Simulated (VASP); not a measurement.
# Bi2Te3 (R-3m) in VASP: single point with revPBE

Aim: the single point of Bi2Te3 with revPBE.

All numbers are computed with VASP 6.6.1; they aren't measurements. Logs are shortened: lines on timing, memory, paths and dates and some standing lists are left out, and cuts for length are marked.

## 1. The cell of the first run

The structure is trigonal, space group R-3m (No. 166). Conventional cell: a = 4.469 Å, b = 4.469 Å, c = 32.012 Å, α = 90.00°, β = 90.00°, γ = 120.00°. Within 4.1 Å of Bi (site symmetry 3m) lie 6 Te at 3.08 to 3.28 Å. Te (site symmetry -3m) has 6 Bi at 3.28 Å and 12 Te at 4.47 to 4.53 Å within 4.6 Å. Within 4.2 Å of Te (site symmetry 3m) lie 3 Bi at 3.08 Å and 3 Te at 4.13 Å.

## 2. Single point, revPBE

Contents of INCAR:

```
ALGO = Normal
EDIFF = 1E-6
ENCUT = 500
GGA = RE
GGA_COMPAT = False
ISIF = 2
ISMEAR = 0
LASPH = True
LCHARG = False
LREAL = False
LWAVE = False
NBANDS = 32
NELM = 120
PREC = Accurate
SIGMA = 0.01
```

Contents of KPOINTS:

```
k-points
0
Gamma
  3 3 3
```

Contents of POSCAR:

```
Bi2Te3
1.0
    2.2342889716      1.2899673392     10.6708228652
   -2.2342889716      1.2899673392     10.6708228652
    0.0000000000     -2.5799346784     10.6708228652
Bi Te
2 3
Direct
    0.3967646196      0.3967646196      0.3967646196
    0.6032353804      0.6032353804      0.6032353804
    0.0000000000      0.0000000000      0.0000000000
    0.2171325654      0.2171325654      0.2171325654
    0.7828674346      0.7828674346      0.7828674346
```

Potentials or basis: VASP PAW PBE potentials, release 64 (Bi_d, Te).

On the command line:

```console
> cat potpaw_PBE.64/Bi_d/POTCAR potpaw_PBE.64/Te/POTCAR > POTCAR
> mpirun -np 1 vasp_std > vasp.out
```

OUTCAR:

```text
EDIFF = 1E-6
   ENCUT = 500
   GGA = RE
   ISIF = 2
   ISMEAR = 0
   LASPH = True
   LREAL = False
   NELM = 120
   PREC = Accurate

 ion  position               nearest neighbor table
   1  0.397  0.397  0.397-   5 3.08   5 3.08   5 3.08   3 3.28   3 3.28   3 3.28
   2  0.603  0.603  0.603-   4 3.08   4 3.08   4 3.08   3 3.28   3 3.28   3 3.28
   3  0.000  0.000  0.000-   2 3.28   1 3.28   2 3.28   2 3.28   1 3.28   1 3.28
   4  0.217  0.217  0.217-   2 3.08   2 3.08   2 3.08
   5  0.783  0.783  0.783-   1 3.08   1 3.08   1 3.08

  LATTYP: Found a trigonal (rhomboedric) cell.
 ALAT       =    10.9782750724
 COS(alpha) =     0.9171599289

  Lattice vectors:

 A1 = (   2.2342889716,   1.2899673392,  10.6708228652)
 A2 = (  -2.2342889716,   1.2899673392,  10.6708228652)
 A3 = (   0.0000000000,  -2.5799346784,  10.6708228652)

Analysis of symmetry for initial positions (statically):
=====================================================================
 Subroutine PRICEL returns:
 Original cell was already a primitive cell.

 Routine SETGRP: Setting up the symmetry group for a
 trigonal (rhombohedral) supercell.

 Subroutine GETGRP returns: Found 12 space group operations
 (whereof 12 operations were pure point group operations)
 out of a pool of 12 trial point group operations.

The static configuration has the point symmetry D_3d.

Analysis of symmetry for dynamics (positions and initial velocities):
=====================================================================
 Subroutine PRICEL returns:
 Original cell was already a primitive cell.

 Routine SETGRP: Setting up the symmetry group for a
 trigonal (rhombohedral) supercell.

 Subroutine GETGRP returns: Found 12 space group operations
 (whereof 12 operations were pure point group operations)
 out of a pool of 12 trial point group operations.

The dynamic configuration has the point symmetry D_3d.

 Subroutine INISYM returns: Found 12 space group operations
 (whereof 12 operations are pure point group operations),
 and found     1 'primitive' translations

----------------------------------------------------------------------------------------

                                     Primitive cell
[... 67 lines left out ...]
   NGXF,Y,Z  is equivalent  to a cutoff of  24.23, 24.23, 24.23 a.u.
 SYSTEM =  unknown system
   PREC   = accura    normal or accurate (medium, high low for compatibility)
   ISTART =      0    job   : 0-new  1-cont  2-samecut
   ICHARG =      2    charge: 1-file 2-atom 10-const
   ISPIN  =      1    spin polarized calculation?
   LNONCOLLINEAR =      F non collinear calculations
   LSORBIT =      F    spin-orbit coupling
   LASPH  =      T    aspherical Exc in radial PAW
   ENCUT  =  500.0 eV  36.75 Ry    6.06 a.u.  20.02 20.02 20.02*2*pi/ulx,y,z
   NELM   =    120;   NELMIN=  2; NELMDL= -5     # of ELM steps
   EDIFF  = 0.1E-05   stopping-criterion for ELM
   LREAL  =      F    real-space projection
[... 7 lines left out ...]
   TEBEG  =    0.0;   TEEND  =   0.0 temperature during run
   PSTRESS=    0.0 pullay stress
   NELECT =      48.0000    total number of electrons
   NUPDOWN=      -1.0000    fix difference up-down
   EMIN   =  10.00;   EMAX   =-10.00  energy-range for DOS
   EFERMI =   0.00;   METHOD = LEGACY
   ISMEAR =     0;   SIGMA  =   0.01  broadening in eV -4-tet -1-fermi 0-gaus
   EFERMI_NEDOS =   21; number of points for ismear=-14 and -15
   IALGO  =     38    algorithm
   IMIX   =      4    mixing-type and parameters
     AMIX     =   0.40;   BMIX     =  1.00
     AMIX_MAG =   1.60;   BMIX_MAG =  1.00
  volume/ion in A,a.u.               =      36.91       249.05
  Fermi-wavevector in a.u.,A,eV,Ry     =   1.045040  1.974839 14.859034  1.092108
  Thomas-Fermi vector in A             =   2.179818
   LORBIT       =      0    0 simple, 1 ext, 2 COOP (PROOUT), +10 PAW based schemes
   GGA     = RE    functional components
   LHFCALC =     F    Hartree Fock is set to
   AEXX    =    0.0000 exact exchange contribution
   IVDW    =     0    specifies the selected vdW correction
   LEPSILON=     F    determine dielectric tensor
   LRPA    =     F    only Hartree local field effects (RPA)
 non-spin polarized calculation
 Gauss-broadening in eV      SIGMA  =   0.01
  energy-cutoff  :      500.00
  volume of cell :      184.53
 maximum number of plane-waves:      4697
   NGX = 39   NGY = 39   NGZ = 39

 number of electron      47.9999993 magnetization

 Free energy of the ion-electron system (eV)
  ---------------------------------------------------
  ext. energy  EPLUGINS =         0.00000000
  ---------------------------------------------------
  free energy    TOTEN  =       -16.87689933 eV

  energy without entropy =      -16.87689933  energy(sigma->0) =      -16.87689933

 E-fermi :   5.0111     XC(G=0):  -8.7761

 val. band max:        4.9631713212   @ k =   0.0000   0.0000   0.0000
 cond. band min:       5.5352500963   @ k =   0.0000   0.0000   0.0000
 fundamental gap:      0.5720787750
 Fermi energy:         5.0111350336

 k-point     1 :       0.0000    0.0000    0.0000
  band No.  band energies     occupation
      1     -17.9339      2.00000
      2     -17.9328      2.00000
      3     -17.9283      2.00000
      4     -17.9283      2.00000
      5     -17.9274      2.00000
      6     -17.9274      2.00000
[... 199 lines left out ...]
     31       9.4741      0.00000
     32      10.5601      0.00000

------------------------ aborting loop because EDIFF is reached ----------------------------------------

  FORCE on cell =-STRESS in cart. coord.  units (eV):
  Direction    XX          YY          ZZ          XY          YZ          ZX
  --------------------------------------------------------------------------------------
  -------------------------------------------------------------------------------------
  Total        1.1169209      1.1169209      1.1404619      0.0000000      0.0000000     -0.0000000
  in kB        9.6976342      9.6976342      9.9020275      0.0000000      0.0000000     -0.0000000
  external PRESSURE =       9.7657653 kB  Pullay stress =       0.0000000 kB

 VOLUME and BASIS-vectors are now :
 -----------------------------------------------------------------------------
  energy-cutoff  :      500.00
  volume of cell :      184.53
      direct lattice vectors                 reciprocal lattice vectors
     2.234288972  1.289967339 10.670822865     0.223784840  0.129202238  0.031237828
    -2.234288972  1.289967339 10.670822865    -0.223784840  0.129202238  0.031237828
     0.000000000 -2.579934678 10.670822865     0.000000000 -0.258404475  0.031237828

 POSITION                                       TOTAL-FORCE (eV/Angst)
 -----------------------------------------------------------------------------------
      0.00000      0.00000     12.70141         0.000000      0.000000     -0.009055
      0.00000      0.00000     19.31105         0.000000     -0.000000      0.009055
      0.00000      0.00000      0.00000         0.000000      0.000000      0.000000
      0.00000      0.00000      6.95095         0.000000     -0.000000     -0.007573
      0.00000      0.00000     25.06152         0.000000      0.000000      0.007573
 -----------------------------------------------------------------------------------
    total drift:                               -0.000000     -0.000000     -0.000000

  FREE ENERGIE OF THE ION-ELECTRON SYSTEM (eV)
  ---------------------------------------------------
  free  energy   TOTEN  =       -16.8768993314 eV

  energy  without entropy=      -16.8768993314  energy(sigma->0) =      -16.87689933
```

Run time: 2.8 min. Hardware: 1 thread of Intel Xeon 8481C, shared host; peak memory 0.88 GiB.

What came out:

```
Free energy            : -16.8769 eV
Pressure               : 1.0 GPa
Largest force          : 0.009 eV/Å
Band gap on the k mesh : 0.57 eV
```

Forces in eV/Å, atoms in the order of the input:
```
Bi   0.000  0.000 -0.009
Bi   0.000  0.000  0.009
Te   0.000  0.000  0.000
Te   0.000  0.000 -0.008
Te   0.000  0.000  0.008
```

Caveat: the k points lie up to 0.55 Å⁻¹ apart; the PAW data sets were made with another functional, which shifts forces and pressure a little; spin-orbit coupling is left out, which moves the levels of the heavy elements. A hybrid or GW would open this gap; revPBE tends to underestimate it.
